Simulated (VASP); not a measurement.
# Ti (Im-3m) in VASP: further runs

The runs below take Ti through single point, with PBE.

Program: VASP 6.6.1. These are calculated values, not measurements. Logs are shortened: lines on timing, memory, paths and dates and some standing lists are left out, and cuts for length are marked.

## 1. The cell of the first run

It takes space group Im-3m (No. 229, cubic). The conventional cell has a = 3.350 Å, b = 3.350 Å, c = 3.350 Å, α = 90.00°, β = 90.00°, γ = 90.00°. Ti (site symmetry m-3m) has 14 Ti at 2.90 to 3.35 Å within 3.8 Å.

This isn't the form of Ti at room conditions, which is hcp.

## 2. Single point, PBE, collinear spin (18.80 Å³/atom)

Input file INCAR:

```
ALGO = Normal
EDIFF = 1E-6
ENCUT = 520
GGA = PE
ISIF = 2
ISMEAR = 0
ISPIN = 2
LASPH = True
LCHARG = False
LMAXMIX = 4
LORBIT = 11
LREAL = False
LWAVE = False
MAGMOM = 0.7
NBANDS = 16
NELM = 150
NUPDOWN = 0.7
PREC = Accurate
SIGMA = 0.15
```

Input file KPOINTS:

```
k-points
0
Gamma
  22 22 22
```

Input file POSCAR:

```
Ti
1.0
   -1.6751874744      1.6751874744      1.6751874744
    1.6751874744     -1.6751874744      1.6751874744
    1.6751874744      1.6751874744     -1.6751874744
Ti
1
Direct
    0.0000000000      0.0000000000      0.0000000000
```

Potentials or basis: VASP PAW PBE potentials, release 64 (Ti_sv).

Launch:

```console
cat potpaw_PBE.64/Ti_sv/POTCAR > POTCAR
mpirun -np 1 vasp_std > vasp.out
```

OUTCAR:

```text
EDIFF = 1E-6
   ENCUT = 520
   GGA = PE
   ISIF = 2
   ISMEAR = 0
   ISPIN = 2
   LASPH = True
   LORBIT = 11
   LREAL = False
   NELM = 150
   NUPDOWN = 0.7
   PREC = Accurate

 ion  position               nearest neighbor table
   1  0.000  0.000  0.000-

  LATTYP: Found a body centered cubic cell.
 ALAT       =     3.3503749488

  Lattice vectors:

 A1 = (  -1.6751874744,   1.6751874744,   1.6751874744)
 A2 = (   1.6751874744,  -1.6751874744,   1.6751874744)
 A3 = (   1.6751874744,   1.6751874744,  -1.6751874744)

Analysis of symmetry for initial positions (statically):
=====================================================================
 Subroutine PRICEL returns:
 Original cell was already a primitive cell.

 Routine SETGRP: Setting up the symmetry group for a
 body centered cubic supercell.

 Subroutine GETGRP returns: Found 48 space group operations
 (whereof 48 operations were pure point group operations)
 out of a pool of 48 trial point group operations.

The static configuration has the point symmetry O_h .

Analysis of symmetry for dynamics (positions and initial velocities):
=====================================================================
 Subroutine PRICEL returns:
 Original cell was already a primitive cell.

 Routine SETGRP: Setting up the symmetry group for a
 body centered cubic supercell.

 Subroutine GETGRP returns: Found 48 space group operations
 (whereof 48 operations were pure point group operations)
 out of a pool of 48 trial point group operations.

The dynamic configuration has the point symmetry O_h .

Analysis of structural, dynamic, and magnetic symmetry:
=====================================================================
 Subroutine PRICEL returns:
 Original cell was already a primitive cell.

 Routine SETGRP: Setting up the symmetry group for a
 body centered cubic supercell.

 Subroutine GETGRP returns: Found 48 space group operations
 (whereof 48 operations were pure point group operations)
 out of a pool of 48 trial point group operations.

The overall configuration has the point symmetry O_h .

 Subroutine INISYM returns: Found 48 space group operations
 (whereof 48 operations are pure point group operations),
 and found     1 'primitive' translations

----------------------------------------------------------------------------------------

                                     Primitive cell

  volume of cell :      18.8040

  direct lattice vectors                    reciprocal lattice vectors
    -1.675187474  1.675187474  1.675187474     0.000000000  0.298474056  0.298474056
     1.675187474 -1.675187474  1.675187474     0.298474056  0.000000000  0.298474056
     1.675187474  1.675187474 -1.675187474     0.298474056  0.298474056  0.000000000

  length of vectors
     2.901509818  2.901509818  2.901509818     0.422106058  0.422106058  0.422106058

  position of ions in fractional coordinates (direct lattice)
     0.000000000  0.000000000  0.000000000

  ion indices of the primitive-cell ions
   primitive index   ion index
                 1           1

----------------------------------------------------------------------------------------

 KPOINTS: k-points

Automatic generation of k-mesh.
 Grid dimensions read from file:
 generate k-points for:   22   22   22

 Generating k-lattice:

  Cartesian coordinates                     Fractional coordinates (reciprocal lattice)
     0.000000000  0.013567003  0.013567003     0.045454545  0.000000000  0.000000000
     0.013567003  0.000000000  0.013567003     0.000000000  0.045454545  0.000000000
     0.013567003  0.013567003  0.000000000     0.000000000  0.000000000  0.045454545

  Length of vectors
     0.019186639  0.019186639  0.019186639

  Shift w.r.t. Gamma in fractional coordinates (k-lattice)
     0.000000000  0.000000000  0.000000000

 Subroutine IBZKPT returns following result:
 ===========================================

 Found    328 irreducible k-points:

 Following reciprocal coordinates:
            Coordinates               Weight
  0.000000  0.000000  0.000000      1.000000
  0.045455  0.000000  0.000000     12.000000
  0.090909  0.000000  0.000000     12.000000
  0.136364  0.000000  0.000000     12.000000
  0.181818  0.000000  0.000000     12.000000
  0.227273  0.000000  0.000000     12.000000
[... 16 lines left out ...]
  0.090909  0.090909  0.000000     24.000000
  0.136364  0.090909 -0.000000     48.000000
 [... further k-points ...]
   k-points           NKPTS =    328   k-points in BZ     NKDIM =    328   number of bands    NBANDS=     16
   number of dos      NEDOS =    301   number of ions     NIONS =      1
   total plane-waves  NPLWV =  13824
   dimension x,y,z NGX =    24 NGY =   24 NGZ =   24
   dimension x,y,z NGXF=    48 NGYF=   48 NGZF=   48
   ions per type =               1
   NGX,Y,Z   is equivalent  to a cutoff of  13.75, 13.75, 13.75 a.u.
   NGXF,Y,Z  is equivalent  to a cutoff of  27.50, 27.50, 27.50 a.u.
 SYSTEM =  unknown system
   PREC   = accura    normal or accurate (medium, high low for compatibility)
   ISTART =      0    job   : 0-new  1-cont  2-samecut
   ICHARG =      2    charge: 1-file 2-atom 10-const
   ISPIN  =      2    spin polarized calculation?
   LNONCOLLINEAR =      F non collinear calculations
   LSORBIT =      F    spin-orbit coupling
   LASPH  =      T    aspherical Exc in radial PAW
   ENCUT  =  520.0 eV  38.22 Ry    6.18 a.u.   5.39  5.39  5.39*2*pi/ulx,y,z
   NELM   =    150;   NELMIN=  2; NELMDL= -5     # of ELM steps
   EDIFF  = 0.1E-05   stopping-criterion for ELM
   LREAL  =      F    real-space projection
   EDIFFG = 0.1E-04   stopping-criterion for IOM
   NSW    =      0    number of steps for IOM
   IBRION =     -1    ionic relax: 0-MD 1-quasi-New 2-CG
   NFREE  =      0    steps in history (QN), initial steepest desc. (CG)
   ISIF   =      2    stress and relaxation
   ISYM   =      2    0-nonsym 1-usesym 2-fastsym
   POTIM  = 0.5000    time-step for ionic-motion
   TEBEG  =    0.0;   TEEND  =   0.0 temperature during run
   PSTRESS=    0.0 pullay stress
   NELECT =      12.0000    total number of electrons
   NUPDOWN=       0.7000    fix difference up-down
   EMIN   =  10.00;   EMAX   =-10.00  energy-range for DOS
   EFERMI =   0.00;   METHOD = LEGACY
   ISMEAR =     0;   SIGMA  =   0.15  broadening in eV -4-tet -1-fermi 0-gaus
   EFERMI_NEDOS =   21; number of points for ismear=-14 and -15
   IALGO  =     38    algorithm
   IMIX   =      4    mixing-type and parameters
     AMIX     =   0.40;   BMIX     =  1.00
     AMIX_MAG =   1.60;   BMIX_MAG =  1.00
  volume/ion in A,a.u.               =      18.80       126.90
  Fermi-wavevector in a.u.,A,eV,Ry     =   1.409457  2.663488 27.028913  1.986569
  Thomas-Fermi vector in A             =   2.531511
   LORBIT       =     11    0 simple, 1 ext, 2 COOP (PROOUT), +10 PAW based schemes
   GGA     = PE    functional components
   LHFCALC =     F    Hartree Fock is set to
   AEXX    =    0.0000 exact exchange contribution
   IVDW    =     0    specifies the selected vdW correction
   LEPSILON=     F    determine dielectric tensor
   LRPA    =     F    only Hartree local field effects (RPA)
 spin polarized calculation
 Gauss-broadening in eV      SIGMA  =   0.15
  energy-cutoff  :      520.00
  volume of cell :       18.80
 maximum number of plane-waves:       531
 NGX is ok and might be reduce to    24

 number of electron      12.0000002 magnetization       0.7000000

 Free energy of the ion-electron system (eV)
  ---------------------------------------------------
  ext. energy  EPLUGINS =         0.00000000
  ---------------------------------------------------
  free energy    TOTEN  =        -7.69321019 eV

  energy without entropy =       -7.66376615  energy(sigma->0) =       -7.67848817

 E-fermi :   7.2957     XC(G=0): -11.1166

 val. band max:        7.3056986316   @ k =  -0.3636   0.3636   0.1364
 cond. band min:       7.2974691277   @ k =   0.4091   0.0909   0.0000
 fundamental gap:     -0.0082295039
 Fermi energy:         7.3108062254

 spin component 1

 k-point     1 :       0.0000    0.0000    0.0000
  band No.  band energies     occupation
      1     -49.6099      1.00000
      2     -25.5475      1.00000
      3     -25.5475      1.00000
      4     -25.5475      1.00000
      5       1.2863      1.00000
      6       7.9208      0.00000
[... 8 lines left out ...]
     15      29.4361      0.00000
     16      32.2829      0.00000

 k-point     2 :       0.0455    0.0000    0.0000
  band No.  band energies     occupation
      1     -49.6080      1.00000
      2     -25.5584      1.00000
      3     -25.5509      1.00000
      4     -25.5475      1.00000
      5       1.3524      1.00000
      6       7.8919      0.00000
[... 8 lines left out ...]
     15      29.5165      0.00000
     16      31.1446      0.00000

 k-point     3 :       0.0909    0.0000    0.0000
  band No.  band energies     occupation
      1     -49.6024      1.00000
      2     -25.5901      1.00000
      3     -25.5609      1.00000
      4     -25.5476      1.00000
      5       1.5478      1.00000
      6       7.8088      0.00000
[... 8 lines left out ...]
     15      29.4366      0.00000
     16      29.9475      0.00000
[... 362 lines left out ...]
 k-point    23 :       0.0909    0.0909    0.0000
  band No.  band energies     occupation
      1     -49.5886      1.00000
      2     -25.6679      1.00000
      3     -25.5757      1.00000
      4     -25.5579      1.00000
      5       2.0497      1.00000
      6       7.6551      0.00058
[... 8 lines left out ...]
     15      28.0334      0.00000
     16      29.9472      0.00000

 k-point    24 :       0.1364    0.0909   -0.0000
  band No.  band energies     occupation
      1     -49.5778      1.00000
      2     -25.7262      1.00000
      3     -25.5945      1.00000
      4     -25.5610      1.00000
      5       2.4650      1.00000
      6       7.5081      0.03141
[... 8 lines left out ...]
     15      28.1293      0.00000
     16      29.8207      0.00000

 [... further k-points ...]

 spin component 2

 k-point     1 :       0.0000    0.0000    0.0000
  band No.  band energies     occupation
      1     -49.1734      1.00000
      2     -25.1115      1.00000
      3     -25.1115      1.00000
      4     -25.1115      1.00000
      5       1.7643      1.00000
      6       8.5123      0.00000
[... 8 lines left out ...]
     15      29.7085      0.00000
     16      32.6859      0.00000

 k-point     2 :       0.0455    0.0000    0.0000
  band No.  band energies     occupation
      1     -49.1715      1.00000
      2     -25.1223      1.00000
      3     -25.1149      1.00000
      4     -25.1116      1.00000
      5       1.8302      1.00000
      6       8.4832      0.00000
[... 8 lines left out ...]
     15      29.8075      0.00000
     16      31.6815      0.00000

 k-point     3 :       0.0909    0.0000    0.0000
  band No.  band energies     occupation
      1     -49.1660      1.00000
      2     -25.1537      1.00000
      3     -25.1247      1.00000
      4     -25.1117      1.00000
      5       2.0255      1.00000
      6       8.3996      0.00000
[... 8 lines left out ...]
     15      29.8386      0.00000
     16      30.5024      0.00000
[... 362 lines left out ...]
 k-point    23 :       0.0909    0.0909    0.0000
  band No.  band energies     occupation
      1     -49.1523      1.00000
      2     -25.2307      1.00000
      3     -25.1393      1.00000
      4     -25.1219      1.00000
      5       2.5272      1.00000
      6       8.2405      0.00000
[... 8 lines left out ...]
     15      28.3983      0.00000
     16      30.4481      0.00000

 k-point    24 :       0.1364    0.0909   -0.0000
  band No.  band energies     occupation
      1     -49.1415      1.00000
      2     -25.2883      1.00000
      3     -25.1578      1.00000
      4     -25.1250      1.00000
      5       2.9424      1.00000
      6       8.0898      0.00000
[... 8 lines left out ...]
     15      28.5165      0.00000
     16      30.3542      0.00000

 [... further k-points ...]

------------------------ aborting loop because EDIFF is reached ----------------------------------------

  FORCE on cell =-STRESS in cart. coord.  units (eV):
  Direction    XX          YY          ZZ          XY          YZ          ZX
  --------------------------------------------------------------------------------------
  -------------------------------------------------------------------------------------
  Total       -0.8244631     -0.8244631     -0.8244631     -0.0000000     -0.0000000      0.0000000
  in kB      -70.2476093    -70.2476093    -70.2476093     -0.0000000     -0.0000000      0.0000000
  external PRESSURE =     -70.2476093 kB  Pullay stress =       0.0000000 kB

 VOLUME and BASIS-vectors are now :
 -----------------------------------------------------------------------------
  energy-cutoff  :      520.00
  volume of cell :       18.80
      direct lattice vectors                 reciprocal lattice vectors
    -1.675187474  1.675187474  1.675187474     0.000000000  0.298474056  0.298474056
     1.675187474 -1.675187474  1.675187474     0.298474056  0.000000000  0.298474056
     1.675187474  1.675187474 -1.675187474     0.298474056  0.298474056  0.000000000

 POSITION                                       TOTAL-FORCE (eV/Angst)
 -----------------------------------------------------------------------------------
      0.00000      0.00000      0.00000        -0.000000     -0.000000      0.000000
 -----------------------------------------------------------------------------------
    total drift:                               -0.000000      0.000000      0.000000

  FREE ENERGIE OF THE ION-ELECTRON SYSTEM (eV)
  ---------------------------------------------------
  free  energy   TOTEN  =        -7.6932101945 eV

  energy  without entropy=       -7.6637661513  energy(sigma->0) =       -7.67848817

 total charge

# of ion       s       p       d       tot
------------------------------------------
    1        2.228   6.100   1.849  10.178

 magnetization (x)

# of ion       s       p       d       tot
------------------------------------------
    1        0.003   0.035   0.446   0.484
```

Wall time 94 s (1 thread of AMD EPYC 9R45 (Zen 5), shared host); peak memory 0.23 GiB.

Results:

```
Free energy                                           : -7.6932 eV
Pressure                                              : -7.0 GPa
Net moment                                            : 0.70 μB per cell
Site moments                                          : Ti +0.48 μB
Valence electrons inside the program's atomic spheres : Ti 10.18
```

Caveat: the cell stands under tension; the total moment is fixed, so each spin has its own Fermi level and the state may be an excited one.

(Part 1 of 2 ends here.)
